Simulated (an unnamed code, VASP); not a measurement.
# One calculation of HPbNO4, two programs

Contents of INCAR:

```
PREC = Accurate
ENCUT = 520
EDIFF = 1E-6
ISMEAR = -1
SIGMA = 0.05
LREAL = F
LASPH = T
NELM = 80
ALGO = Normal
ISIF = 2
LWAVE = F
LCHARG = F
GGA = PE
NBANDS = 31
```

KPOINTS

```
regular mesh
0
Gamma
  4 4 2
```

Contents of POSCAR:

```
HPbNO4
1.0
    4.1992300000      0.1111700000      0.1681700000
    1.9160000000      3.8913200000      0.1256800000
    1.7608500000      1.2525900000      6.3726600000
H Pb N O
1 1 1 4
Direct
    0.8914500000      0.6820200000      0.6279600000
    0.1442600000      0.9287200000      0.8835200000
    0.2567000000      0.2886100000      0.3017100000
    0.8310800000      0.6505600000      0.7840500000
    0.3869400000      0.2238000000      0.1129500000
    0.3110400000      0.0357600000      0.4585600000
    0.0772600000      0.6063300000      0.3227500000
```

File input.yaml:

```yaml
crystal:
  lattice:
    - [4.19923, 0.11117, 0.16817]
    - [1.916, 3.89132, 0.12568]
    - [1.76085, 1.25259, 6.37266]
  atoms:
    - { symbol: H, position: [0.89145, 0.68202, 0.62796] }
    - { symbol: Pb, position: [0.14426, 0.92872, 0.88352] }
    - { symbol: "N", position: [0.2567, 0.28861, 0.30171] }
    - { symbol: O, position: [0.83108, 0.65056, 0.78405] }
    - { symbol: O, position: [0.38694, 0.2238, 0.11295] }
    - { symbol: O, position: [0.31104, 0.03576, 0.45856] }
    - { symbol: O, position: [0.07726, 0.60633, 0.32275] }
kpoints:
  mp_grid: { grid: [4, 4, 2] }
scf:
  occupations: { method: fermi_dirac, width: 0.05 }
hamiltonian:
  xc: pbe
  pseudopotentials: { kind: all_electron, lapw: { basis_error: 0.005 } }
output:
  forces: true
  stress: true
  eigenvalues: true
```

Alike in both runs: task single point; functional PBE; k mesh 4 × 4 × 2; occupations fermi-dirac, width 0.05 eV; no spin polarisation.

|  | VASP | unnamed code |
| --- | --- | --- |
| version | VASP 6.6.1 | unnamed code |
| potentials or method | VASP PAW PBE potentials, release 64 (H, Pb_d, N, O), cutoff 520 eV | all-electron LAPW, scalar-relativistic |

The unnamed code gave:

- gap on the k mesh at the Fermi level (eV): 2.96
- least direct gap on the mesh (eV): 3.00
- pressure (GPa): -0.1
- traceless stress, the component that is largest in VASP (GPa): 0.10
- rms of the force components (eV/Å): 0.020

Task: What did VASP give for the same quantities?

Result: gap on the k mesh at the Fermi level (eV): 2.93; least direct gap on the mesh (eV): 2.96; pressure (GPa): 0.6; traceless stress, the component that is largest in VASP (GPa): -0.81; rms of the force components (eV/Å): 0.152.

Atom by atom the forces differ by 0.171 eV/Å (rms over components). One of these differences is far larger than is usual between the two programs; its cause wasn't traced. The unnamed code ran all-electron here, and VASP with PAW potentials.

The k mesh is coarse, so the values compare programs but aren't converged. Neither program's run includes spin-orbit coupling. Noted on VASP's run: the standard files for N, O and F lose accuracy on very short bonds.

Cost of the runs:

|  | VASP | unnamed code |
| --- | --- | --- |
| wall time | not given | 16 s |
| run on | 1 core | 8 threads |
| processor | Intel Xeon 6975P-C (Granite Rapids) | Intel Xeon 6975P-C (Granite Rapids) |
| launch command | `mpirun -np 1 vasp_std > vasp.out` | `dft run input.yaml --threads 8 --pin off --max-ram 24576MiB --backend cpu --events-out ev --progress --plain --runs-dir out` |

Each time is that of a single run on a host shared with other jobs, which can slow it. A time includes anything else that the run computed. The unnamed code was a development build. These times show the scale of the cost.
